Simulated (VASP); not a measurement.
Sc:

```
CELL_PARAMETERS angstrom
3.30900 0.00000 0.00000
-1.65450 2.86568 0.00000
0.00000 0.00000 5.27330
ATOMIC_POSITIONS crystal
Sc 0.33333 0.66667 0.25000
Sc 0.66667 0.33333 0.75000
```

- Program: VASP 6.6.1
- Task: relaxation of cell and atoms
- Functional: LDA
- Potentials or basis: VASP PAW LDA potentials, release 64 (Sc_sv)
- Cutoff: 600 eV
- k mesh: 14 × 14 × 8
- Occupations: gaussian, width 0.05 eV
- Spin: no spin polarisation

At the start: pressure -5.3 GPa; volume 25.00 Å³/atom.

Question: How do energy, volume and symmetry change on relaxing?

Answer: Over 9 steps the energy falls by 47.3 meV/atom and the volume is 22.54 Å³/atom (-9.8 %); space group P6_3/mmc (No. 194, to 0.1 Å) before and after.

The path:
```
step  energy change (eV)  largest force (eV/Å)  pressure (GPa)  volume (Å³)
   1              0.0000                0.0000           -5.31        50.00
   2             -0.0889                0.0000            1.28        44.24
   3             -0.0917                0.0000            0.18        45.02
   4             -0.0916                0.0000            0.04        45.12
   5             -0.0942                0.0000           -0.04        45.14
   6             -0.0947                0.0000           -0.06        45.15
   7             -0.0947                0.0000           -0.07        45.15
   8             -0.0947                0.0000           -0.07        45.15
   9             -0.0947                0.0000            0.01        45.08
```

Final structure:
```xyz
2
Lattice="3.2311 0.0000 0.0000 -1.6155 2.7982 0.0000 0.0000 0.0000 4.9864" Properties=species:S:1:pos:R:3 pbc="T T T"
Sc    0.0000    1.8655    1.2466
Sc    1.6155    0.9327    3.7398
```

The LDA cell relaxation behind this (2 atoms in its input) took 5.5 min of wall time on one MPI rank of virtual AMD Turin. The command was `mpirun -np 1 vasp_std > vasp.out`. The host was shared with other jobs.
